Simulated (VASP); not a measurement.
# BiB (rocksalt type) (Fm-3m) in VASP: single point with PBE

Aim: the single point of BiB (rocksalt type) with PBE.

All numbers are computed with VASP 6.6.1; they aren't measurements. Logs are shortened: lines on timing, memory, paths and dates and some standing lists are left out, and cuts for length are marked.

### Step 1. The cell of the first run

It takes space group Fm-3m (No. 225, cubic). Conventional cell: a = 4.587 Å, b = 4.587 Å, c = 4.587 Å, α = 90.00°, β = 90.00°, γ = 90.00°. Within 3.0 Å of B (site symmetry m-3m) lie 6 Bi at 2.29 Å. Within 3.0 Å of Bi (site symmetry m-3m) lie 6 B at 2.29 Å.

### Step 2. Single point, PBE

INCAR

```
SYSTEM = BiB
PREC = Accurate ; ENCUT = 500
EDIFF = 1E-6 ; ISMEAR = -1
SIGMA = 0.1 ; LREAL = .FALSE.
LASPH = .TRUE. ; NELM = 120
ALGO = Normal ; ISIF = 2
LWAVE = .FALSE. ; LCHARG = .FALSE.
GGA = PE ; NBANDS = 16
GGA_COMPAT = .FALSE.
```

KPOINTS

```
regular mesh
0
G
  16 16 16
  0 0 0
```

POSCAR

```
BiB
1.0
    0.0000000000      2.2936241475      2.2936241475
    2.2936241475      0.0000000000      2.2936241475
    2.2936241475      2.2936241475      0.0000000000
B Bi
1 1
Direct
    0.0000000000      0.0000000000      0.0000000000
    0.5000000000      0.5000000000      0.5000000000
```

Potentials or basis: VASP PAW PBE potentials, release 64 (B, Bi_d).

Command:

```bash
$ cat potpaw_PBE.64/B/POTCAR potpaw_PBE.64/Bi_d/POTCAR > POTCAR
$ mpirun -np 1 vasp_std > vasp.out
```

OUTCAR:

```text
SYSTEM = BiB
   PREC = Accurate
   ENCUT = 500
   EDIFF = 1E-6
   ISMEAR = -1
   LREAL = .FALSE.
   LASPH = .TRUE.
   NELM = 120
   ISIF = 2
   GGA = PE

 ion  position               nearest neighbor table
   1  0.000  0.000  0.000-   2 2.29   2 2.29   2 2.29   2 2.29   2 2.29   2 2.29
   2  0.500  0.500  0.500-   1 2.29   1 2.29   1 2.29   1 2.29   1 2.29   1 2.29

  LATTYP: Found a face centered cubic cell.
 ALAT       =     4.5872482950

  Lattice vectors:

 A1 = (   0.0000000000,   2.2936241475,   2.2936241475)
 A2 = (   2.2936241475,   0.0000000000,   2.2936241475)
 A3 = (   2.2936241475,   2.2936241475,   0.0000000000)

Analysis of symmetry for initial positions (statically):
=====================================================================
 Subroutine PRICEL returns:
 Original cell was already a primitive cell.

 Routine SETGRP: Setting up the symmetry group for a
 face centered cubic supercell.

 Subroutine GETGRP returns: Found 48 space group operations
 (whereof 48 operations were pure point group operations)
 out of a pool of 48 trial point group operations.

The static configuration has the point symmetry O_h .

Analysis of symmetry for dynamics (positions and initial velocities):
=====================================================================
 Subroutine PRICEL returns:
 Original cell was already a primitive cell.

 Routine SETGRP: Setting up the symmetry group for a
 face centered cubic supercell.

 Subroutine GETGRP returns: Found 48 space group operations
 (whereof 48 operations were pure point group operations)
 out of a pool of 48 trial point group operations.

The dynamic configuration has the point symmetry O_h .

 Subroutine INISYM returns: Found 48 space group operations
 (whereof 48 operations are pure point group operations),
 and found     1 'primitive' translations

----------------------------------------------------------------------------------------

                                     Primitive cell

  volume of cell :      24.1322

  direct lattice vectors                    reciprocal lattice vectors
     0.000000000  2.293624148  2.293624148    -0.217995612  0.217995612  0.217995612
     2.293624148  0.000000000  2.293624148     0.217995612 -0.217995612  0.217995612
     2.293624148  2.293624148  0.000000000     0.217995612  0.217995612 -0.217995612

  length of vectors
     3.243674376  3.243674376  3.243674376     0.377579476  0.377579476  0.377579476

[... 79 lines left out ...]
   NELM   =    120;   NELMIN=  2; NELMDL= -5     # of ELM steps
   EDIFF  = 0.1E-05   stopping-criterion for ELM
   LREAL  =      F    real-space projection
   EDIFFG = 0.1E-04   stopping-criterion for IOM
   NSW    =      0    number of steps for IOM
   IBRION =     -1    ionic relax: 0-MD 1-quasi-New 2-CG
   NFREE  =      0    steps in history (QN), initial steepest desc. (CG)
   ISIF   =      2    stress and relaxation
   ISYM   =      2    0-nonsym 1-usesym 2-fastsym
   POTIM  = 0.5000    time-step for ionic-motion
   TEBEG  =    0.0;   TEEND  =   0.0 temperature during run
   PSTRESS=    0.0 pullay stress
   NELECT =      18.0000    total number of electrons
   NUPDOWN=      -1.0000    fix difference up-down
   EMIN   =  10.00;   EMAX   =-10.00  energy-range for DOS
   EFERMI =   0.00;   METHOD = LEGACY
   ISMEAR =    -1;   SIGMA  =   0.10  broadening in eV -4-tet -1-fermi 0-gaus
   EFERMI_NEDOS =   21; number of points for ismear=-14 and -15
   IALGO  =     38    algorithm
   IMIX   =      4    mixing-type and parameters
     AMIX     =   0.40;   BMIX     =  1.00
     AMIX_MAG =   1.60;   BMIX_MAG =  1.00
  volume/ion in A,a.u.               =      12.07        81.43
  Fermi-wavevector in a.u.,A,eV,Ry     =   1.484682  2.805642 29.991055  2.204280
  Thomas-Fermi vector in A             =   2.598188
   LORBIT       =      0    0 simple, 1 ext, 2 COOP (PROOUT), +10 PAW based schemes
   GGA     = PE    functional components
   LHFCALC =     F    Hartree Fock is set to
   AEXX    =    0.0000 exact exchange contribution
   IVDW    =     0    specifies the selected vdW correction
   LEPSILON=     F    determine dielectric tensor
   LRPA    =     F    only Hartree local field effects (RPA)
 non-spin polarized calculation
  energy-cutoff  :      500.00
  volume of cell :       24.13
 maximum number of plane-waves:       622
   NGX = 11   NGY = 11   NGZ = 11

 number of electron      17.9999993 magnetization

 Free energy of the ion-electron system (eV)
  ---------------------------------------------------
  ext. energy  EPLUGINS =         0.00000000
  ---------------------------------------------------
  free energy    TOTEN  =        -5.84288301 eV

  energy without entropy =       -5.81963033  energy(sigma->0) =       -5.83125667

 E-fermi :  14.6387     XC(G=0): -13.0313

 val. band max:       14.6385077163   @ k =   0.2500   0.0625   0.0000
 cond. band min:      14.6847955913   @ k =   0.3125   0.0000   0.0000
 fundamental gap:      0.0462878750
 Fermi energy:        14.6387356868

 k-point     1 :       0.0000    0.0000    0.0000
  band No.  band energies     occupation
      1      -9.1290      2.00000
      2      -9.1290      2.00000
      3      -9.1290      2.00000
      4      -9.0093      2.00000
      5      -9.0093      2.00000
      6      -3.8765      2.00000
[... 433 lines left out ...]
      3      -9.1073      2.00000
      4      -9.0285      2.00000
      5      -9.0031      2.00000
      6      -3.6390      2.00000
[... 8 lines left out ...]
     15      24.3414      0.00000
     16      25.7883      0.00000

 [... further k-points ...]

------------------------ aborting loop because EDIFF is reached ----------------------------------------

  FORCE on cell =-STRESS in cart. coord.  units (eV):
  Direction    XX          YY          ZZ          XY          YZ          ZX
  --------------------------------------------------------------------------------------
  -------------------------------------------------------------------------------------
  Total       13.2542650     13.2542650     13.2542650      0.0000000     -0.0000000     -0.0000000
  in kB      879.9732661    879.9732661    879.9732661      0.0000000     -0.0000000     -0.0000000
  external PRESSURE =     879.9732661 kB  Pullay stress =       0.0000000 kB

 VOLUME and BASIS-vectors are now :
 -----------------------------------------------------------------------------
  energy-cutoff  :      500.00
  volume of cell :       24.13
      direct lattice vectors                 reciprocal lattice vectors
     0.000000000  2.293624148  2.293624148    -0.217995612  0.217995612  0.217995612
     2.293624148  0.000000000  2.293624148     0.217995612 -0.217995612  0.217995612
     2.293624148  2.293624148  0.000000000     0.217995612  0.217995612 -0.217995612

 POSITION                                       TOTAL-FORCE (eV/Angst)
 -----------------------------------------------------------------------------------
      0.00000      0.00000      0.00000         0.000000      0.000000     -0.000000
      2.29362      2.29362      2.29362        -0.000000     -0.000000      0.000000
 -----------------------------------------------------------------------------------
    total drift:                               -0.000000     -0.000000      0.000000

  FREE ENERGIE OF THE ION-ELECTRON SYSTEM (eV)
  ---------------------------------------------------
  free  energy   TOTEN  =        -5.8428830057 eV

  energy  without entropy=       -5.8196303331  energy(sigma->0) =       -5.83125667
```

OSZICAR:

```text
N       E                     dE             d eps       ncg     rms          rms(c)
DAV:   1     0.127702980383E+03    0.12770E+03   -0.99278E+03  4728   0.155E+03
DAV:   2    -0.383730305416E+00   -0.12809E+03   -0.12333E+03  5176   0.359E+02
DAV:   3    -0.685580398208E+01   -0.64721E+01   -0.64264E+01  5864   0.764E+01
DAV:   4    -0.696575499063E+01   -0.10995E+00   -0.10992E+00  5904   0.102E+01
DAV:   5    -0.696953521120E+01   -0.37802E-02   -0.37801E-02  6376   0.179E+00    0.489E+00
DAV:   6    -0.592704476758E+01    0.10425E+01   -0.16036E+00  6104   0.137E+01    0.176E+00
DAV:   7    -0.585237030093E+01    0.74674E-01   -0.28526E-01  6224   0.341E+00    0.753E-01
DAV:   8    -0.584349065597E+01    0.88796E-02   -0.18956E-02  6432   0.207E+00    0.970E-02
DAV:   9    -0.584296538189E+01    0.52527E-03   -0.11844E-03  6400   0.590E-01    0.480E-02
DAV:  10    -0.584288395702E+01    0.81425E-04   -0.29976E-04  6584   0.279E-01    0.161E-02
DAV:  11    -0.584288494995E+01   -0.99292E-06   -0.22835E-05  6592   0.640E-02    0.516E-03
DAV:  12    -0.584288308681E+01    0.18631E-05   -0.83246E-07  4096   0.122E-02    0.970E-04
DAV:  13    -0.584288300571E+01    0.81097E-07   -0.22144E-07  3344   0.455E-03
   1 F= -.58428830E+01 E0= -.58312567E+01  d E =-.232527E-01
```

stdout:

```text
POSCAR found type information on POSCAR B Bi
 POSCAR found :  2 types and       2 ions
 scaLAPACK will be used
 LDA part: xc-table for (Slater+PW92), standard interpolation
 POSCAR, INCAR and KPOINTS ok, starting setup
 FFT: planning ... GRIDC
 FFT: planning ... GRID_SOFT
 FFT: planning ... GRID
 WAVECAR not read
 entering main loop
```

Wall time 25 s (1 thread of Intel Xeon (Emerald Rapids), shared host); peak memory 0.18 GiB.

What came out:

- Free energy: -5.8429 eV
- Pressure: 88.0 GPa
- Band gap on the k mesh: zero (bands 9 and 10 overlap by 3.86 eV)

Caveat: the cell stands under pressure; spin-orbit coupling is left out, which moves the levels of the heavy elements.

The gap in the log of VASP goes by the Fermi energy; the results here count the filled bands.